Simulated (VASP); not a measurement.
Wanted: the native input for a VASP 6.6.1 run.

```yaml
Task: single point
Functional: r2SCAN
Potentials_or_basis: VASP PAW PBE potentials, release 64 (Ru_pv)
Cutoff: 550 eV
k_mesh: 6 × 6 × 4
Occupations: gaussian, width 0.1 eV
Spin: no spin polarisation
Dipole_correction: no
Further_INCAR_settings: ALGO = Normal; EDIFF = 1e-06; NBANDS = 21
```

Crystal: Ru.

```
Ru
1.0
     2.70783    0.00000    0.00000
    -1.35391    2.34505    0.00000
     0.00000    0.00000    4.26810
Ru
2
Direct
  0.33333 0.66667 0.25000
  0.66667 0.33333 0.75000
```

One way to write it, as run:

POSCAR

```
Ru
1.0
    2.7078263400      0.0000000000      0.0000000000
   -1.3539131700      2.3450464000      0.0000000000
    0.0000000000      0.0000000000      4.2681017800
Ru
2
Direct
    0.3333333300      0.6666666700      0.2500000000
    0.6666666700      0.3333333300      0.7500000000
```

INCAR.step1

```
SYSTEM = Ru
PREC     = Accurate       ! precision mode
ENCUT    = 550            ! plane-wave cutoff, eV
ISMEAR   = 0              ! smearing method
SIGMA    = 0.1            ! smearing width, eV
LREAL    = .False.        ! projectors in reciprocal space
LASPH    = .True.         ! aspherical terms in the spheres
NELM     = 120            ! most SCF steps
NBANDS   = 21             ! bands
GGA      = PE             ! functional
ALGO     = Normal         ! electronic algorithm
EDIFF    = 1E-5           ! SCF threshold, eV
LWAVE    = .True.         ! write WAVECAR
LCHARG   = .False.        ! write CHGCAR
GGA_COMPAT= .False.
```

INCAR.step2

```
SYSTEM = Ru
PREC     = Accurate       ! precision mode
ENCUT    = 550            ! plane-wave cutoff, eV
EDIFF    = 1E-6           ! SCF threshold, eV
ISMEAR   = 0              ! smearing method
SIGMA    = 0.1            ! smearing width, eV
LREAL    = .False.        ! projectors in reciprocal space
LASPH    = .True.         ! aspherical terms in the spheres
NELM     = 120            ! most SCF steps
ALGO     = Normal         ! electronic algorithm
ISIF     = 2              ! what is computed and relaxed
LWAVE    = .False.        ! write WAVECAR
LCHARG   = .False.        ! write CHGCAR
METAGGA  = R2SCAN         ! meta-GGA
LMIXTAU  = .True.       
NBANDS   = 21             ! bands
ISTART   = 1            
GGA_COMPAT= .False.
```

KPOINTS

```
regular mesh
0
Gamma
  6 6 4
  0 0 0
```

Potentials or basis: VASP PAW PBE potentials, release 64 (Ru_pv).

Command:

```console
$ cat potpaw_PBE.64/Ru_pv/POTCAR > POTCAR
$ cp INCAR.step1 INCAR
$ mpirun -np 1 vasp_std > vasp.out
$ cp INCAR.step2 INCAR
$ mpirun -np 1 vasp_std > vasp.out
```

It gave:

```json
{
  "Pressure": "0.9 GPa",
  "Band gap on the k mesh": "zero (bands 14 and 15 overlap by 2.97 eV)"
}
```

Caveat: the k points lie up to 0.45 Å⁻¹ apart, too coarse for converged energies and pressures of a metal; the PAW data sets were made with another functional, which shifts forces and pressure a little.

It took 50 s on 1 thread of Intel Xeon 8481C, on a shared host, peak memory 0.16 GiB.
